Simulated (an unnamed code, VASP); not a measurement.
## Two plane-wave programs on Ni

The input INCAR:

```
SYSTEM = Ni
PREC = Accurate ; ENCUT = 540
EDIFF = 1E-7 ; ISMEAR = -1
SIGMA = 0.1 ; LREAL = .FALSE.
LASPH = .TRUE. ; NELM = 300
ALGO = All ; ISIF = 3
LWAVE = .FALSE. ; LCHARG = .FALSE.
IBRION = 2 ; NSW = 80
EDIFFG = -0.01 ; GGA_COMPAT = .FALSE.
NELMIN = 4 ; ISEARCH = 1
KPAR = 4
```

Contents of KPOINTS:

```
regular mesh
0
G
  14 14 4
  0 0 0
```

File POSCAR:

```
Ni
1.0
    2.4917559660      0.0000000000      0.0000000000
   -1.2458779830      2.1579239666      0.0000000000
    0.0000000000      0.0000000000      8.1380749850
Ni
4
Direct
    0.0000000000      0.0000000000      0.0000000000
    0.0000000000      0.0000000000      0.5000000000
    0.3333333333      0.6666666667      0.2500000000
    0.6666666667      0.3333333333      0.7500000000
```

Input for the unnamed code:

```yaml
crystal:
  lattice:
    - [2.491755966, 0.0, 0.0]
    - [-1.245877983, 2.1579239666, 0.0]
    - [0.0, 0.0, 8.138074985]
  atoms:
    - { symbol: Ni, position: [0.0, 0.0, 0.0] }
    - { symbol: Ni, position: [0.0, 0.0, 0.5] }
    - { symbol: Ni, position: [0.3333333333, 0.6666666667, 0.25] }
    - { symbol: Ni, position: [0.6666666667, 0.3333333333, 0.75] }
hamiltonian:
  xc: lda
  pseudopotentials:
    kind: paw
    paw:
      Ni: "pseudopotentials/Ni.paw"
basis:
  ecutwfc: 420
  fft_grid_basis: typed
kpoints:
  mp_grid: { grid: [14, 14, 4], shift: [0, 0, 0] }
magnetization:
  spin_polarized: false
scf:
  occupations: { method: fermi_dirac, width: 0.1 }
relax:
  max_steps: 60
  f_tol: 0.01
  cell: {}
```

Alike in both runs: task relaxation of cell and atoms; functional LDA; k mesh 14 × 14 × 4; occupations fermi-dirac, width 0.1 eV; no spin polarisation.

|  | VASP | unnamed code |
| --- | --- | --- |
| version | VASP 6.6.1 | unnamed code |
| potentials or method | VASP PAW LDA potentials, release 64 (Ni) | plane waves (420 eV) with PAW, scalar-relativistic |
| plane-wave cutoff (eV) | 540 | 420 |
| valence electrons in the cell | 40 | 72 |

VASP gave:

- relaxed volume (Å³/atom): 10.02
- relaxed length of the cell vector where the two differ most in proportion (Å): 7.917

Estimate the unnamed code's values.

relaxed volume (Å³/atom): 10.03; relaxed length of the cell vector where the two differ most in proportion (Å): 7.921.

The unnamed code warns that its potentials were made for another functional, while VASP's fit it. LDA's correlation is that of Perdew and Zunger in VASP and of Perdew and Wang (1992) in the unnamed code. VASP's potentials hold 40 valence electrons a cell and the unnamed code's 72, so a difference there can come from the potentials and not from the codes.

Noted on VASP's run: too few bands were computed for a metal, which touches its energy and stress.

How long it took:

- unnamed code: 14 s of wall time on 2 threads of an Arm Neoverse V2.

Each run was timed once on a host shared with other jobs, which can slow it. The unnamed code's time covers its whole relaxation, of 6 steps. The unnamed code was a development build.
